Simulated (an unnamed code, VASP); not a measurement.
## ZnS: VASP beside the unnamed code

File INCAR:

```
PREC = Accurate ; ENCUT = 500
EDIFF = 1E-6 ; ISMEAR = 0
SIGMA = 0.05 ; LREAL = False
LASPH = True ; NELM = 120
ALGO = Normal ; ISIF = 2
LWAVE = False ; LCHARG = False
GGA = PE ; NBANDS = 66
GGA_COMPAT = False
```

KPOINTS

```
Automatic mesh
0
Gamma
  8 4 4
```

POSCAR

```
ZnS
1.0
    3.8487553787      0.0000000000      0.0000000000
    0.0000000000      9.4274868225      0.0000000000
    0.0000000000      0.0000000000      6.6662398618
Zn S
6 6
Direct
    0.5000000000      0.7500000000      0.5000000000
    0.5000000000      0.0833333333      0.1666666667
    0.5000000000      0.4166666667      0.8333333333
    1.0000000000      0.7500000000      0.0000000000
    0.0000000000      0.0833333333      0.6666666667
    1.0000000000      0.4166666667      0.3333333333
    0.0000000000      0.0000000000      0.0000000000
    0.0000000000      0.3333333333      0.6666666667
    1.0000000000      0.6666666667      0.3333333333
    0.5000000000      0.0000000000      0.5000000000
    0.5000000000      0.3333333333      0.1666666667
    0.5000000000      0.6666666667      0.8333333333
```

Input for the unnamed code:

```yaml
crystal:
  lattice:
    - [3.8487553787, 0.0, 0.0]
    - [0.0, 9.4274868225, 0.0]
    - [0.0, 0.0, 6.6662398618]
  atoms:
    - { symbol: Zn, position: [0.5, 0.75, 0.5] }
    - { symbol: S, position: [0.0, 0.0, 0.0] }
    - { symbol: S, position: [0.0, 0.3333333333, 0.6666666667] }
    - { symbol: Zn, position: [0.5, 0.0833333333, 0.1666666667] }
    - { symbol: Zn, position: [0.5, 0.4166666667, 0.8333333333] }
    - { symbol: S, position: [1.0, 0.6666666667, 0.3333333333] }
    - { symbol: Zn, position: [1.0, 0.75, 0.0] }
    - { symbol: Zn, position: [0.0, 0.0833333333, 0.6666666667] }
    - { symbol: S, position: [0.5, 0.0, 0.5] }
    - { symbol: Zn, position: [1.0, 0.4166666667, 0.3333333333] }
    - { symbol: S, position: [0.5, 0.3333333333, 0.1666666667] }
    - { symbol: S, position: [0.5, 0.6666666667, 0.8333333333] }
basis:
  ecutwfc: 420
kpoints:
  mp_grid: { grid: [8, 4, 4] }
hamiltonian:
  xc: pbe
scf:
  occupations: { method: gaussian, width: 0.05 }
output:
  forces: true
  stress: true
  eigenvalues: true
```

Alike in both runs: task single point; functional PBE; k mesh 8 × 4 × 4; occupations gaussian, width 0.05 eV; no spin polarisation.

|  | VASP | unnamed code |
| --- | --- | --- |
| version | VASP 6.6.1 | unnamed code |
| potentials or method | VASP PAW PBE potentials, release 64 (Zn, S) | scalar-relativistic, plane waves, PAW |
| plane-wave cutoff (eV) | 500 | 420 |
| valence electrons in the cell | 108 | 108 |

```csv
,VASP,unnamed code,unnamed code less VASP
gap on the k mesh at the Fermi level (eV),2.02,2.02,-0.004
least direct gap on the mesh (eV),2.02,2.02,-0.004
pressure (GPa),0.2,0.0,-0.14
```

The functional is the same, so the differences come from potentials, cutoffs and numerics.

Run times:

|  | VASP | unnamed code |
| --- | --- | --- |
| wall time | not given | 58 s |
| run on | 1 core | 4 threads |
| processor | Intel Xeon Platinum 8488C (Sapphire Rapids) | Intel Xeon at 2.5 GHz (Skylake/Cascade Lake) |
| launch command | `mpirun -np 1 vasp_std > vasp.out` | `dft run input.yaml --threads 4 --pin off --max-ram 11264MiB --backend cpu --events-out ev --progress --plain --runs-dir out` |

Each time is that of a single run on a host shared with other jobs, which can slow it. A time includes anything else that the run computed. The unnamed code was a development build.
